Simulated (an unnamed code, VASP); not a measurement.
GaN in VASP and in the unnamed code

Contents of INCAR:

```
ALGO = Normal
EDIFF = 1E-6
ENCUT = 520
GGA = PE
ISIF = 2
ISMEAR = 0
LASPH = True
LCHARG = False
LREAL = False
LWAVE = False
NBANDS = 16
NELM = 60
PREC = Accurate
SIGMA = 0.05
```

The input KPOINTS:

```
k-points
0
Gamma
  10 10 10
```

File POSCAR:

```
GaN
1.0
    0.0000000000      2.2535006075      2.2535006075
    2.2535006075      0.0000000000      2.2535006075
    2.2535006075      2.2535006075      0.0000000000
Ga N
1 1
Direct
    0.0665631061      0.0665631061     -0.1606975535
    0.7500000000      0.7500000000      0.7500000000
```

Input for the unnamed code:

```yaml
crystal:
  lattice:
    - [0.0, 2.2535006075, 2.2535006075]
    - [2.2535006075, 0.0, 2.2535006075]
    - [2.2535006075, 2.2535006075, 0.0]
  atoms:
    - { symbol: Ga, position: [0.0665631061, 0.0665631061, -0.1606975535] }
    - { symbol: "N", position: [0.75, 0.75, 0.75] }
basis:
  ecutwfc: 420
kpoints:
  mp_grid: { grid: [10, 10, 10] }
hamiltonian:
  xc: pbe
scf:
  occupations: { method: gaussian, width: 0.05 }
output:
  forces: true
  stress: true
  eigenvalues: true
  write_density: true
  write_potential: true
  elf: true
  volumetric_format: npy
```

Alike in both runs: task single point; functional PBE; k mesh 10 × 10 × 10; occupations gaussian, width 0.05 eV; no spin polarisation.

```csv
,VASP,unnamed code
version,VASP 6.6.1,unnamed code
potentials or method,"VASP PAW PBE potentials, release 64 (Ga_d, N), cutoff 520 eV","scalar-relativistic, plane waves, PAW"
valence electrons in the cell,18,18
```

```tsv
	VASP	unnamed code	unnamed code less VASP
gap on the k mesh at the Fermi level (eV)	1.44	1.44	-0.004
least direct gap on the mesh (eV)	1.44	1.44	-0.004
pressure (GPa)	13.2	13.5	+0.26
traceless stress, the component that is largest in VASP (GPa)	-10.34	-10.66	-0.325
rms of the force components (eV/Å)	1.185	1.200	+0.0151
```

Atom by atom the forces differ by 0.018 eV/Å (rms over components).

Cost of the runs:

- unnamed code: 8.4 s of wall time on 1 thread of an Intel Xeon Platinum 8375C (Ice Lake), started by `dft run input.yaml --threads 1 --pin off --max-ram 2560MiB --backend cpu --events-out ev --progress --plain --runs-dir out`.

Each time is that of a single run on a host shared with other jobs, which can slow it. A time includes anything else that the run computed. The unnamed code was a development build. These times show the scale of the cost.
